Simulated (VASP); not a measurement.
ScAgTe2, 4 atoms in the cell. Symmetry: R-3m, No. 166, trigonal system. Conventional cell: a = 4.295 Å, b = 4.295 Å, c = 21.429 Å, α = 90.00°, β = 90.00°, γ = 120.00°. Ag (site symmetry -3m) has 6 Te at 3.10 Å within 4.1 Å. Sc (site symmetry -3m) has 6 Te at 3.01 Å within 4.0 Å. Within 4.0 Å of Te (site symmetry 3m) lie 3 Sc at 3.01 Å and 3 Ag at 3.10 Å. 

| Property | Result |
| --- | --- |
| Program | VASP 6.6.1 |
| Task | single point |
| Functional | r2SCAN |
| Potentials or basis | VASP PAW PBE potentials, release 64 (Ag, Sc_sv, Te) |
| Cutoff | 520 eV |
| k mesh | 6 × 6 × 6 |
| Occupations | gaussian, width 0.01 eV |
| Spin | no spin polarisation |
| Dipole correction | no |
| Further INCAR settings | ALGO = Normal; EDIFF = 1e-07; NBANDS = 25 |

Potentials or basis: VASP PAW PBE potentials, release 64 (Ag, Sc_sv, Te).

Command:

```bash
$ cat potpaw_PBE.64/Ag/POTCAR potpaw_PBE.64/Sc_sv/POTCAR potpaw_PBE.64/Te/POTCAR > POTCAR
$ cp INCAR.step1 INCAR
$ mpirun -np 1 vasp_std > vasp.out
$ cp INCAR.step2 INCAR
$ mpirun -np 1 vasp_std > vasp.out
```

Hardware: 1 thread of Intel(R) Xeon(R) Platinum 8259CL CPU @ 2.50GHz (Skylake/Cascade Lake), with other jobs on the host.

**Question.** Estimate the wall time of this run.

**Answer.** It took 29 min on 1 thread of Intel(R) Xeon(R) Platinum 8259CL CPU @ 2.50GHz (Skylake/Cascade Lake), with other jobs on the host, peak memory 0.52 GiB. Counts: k points 32.
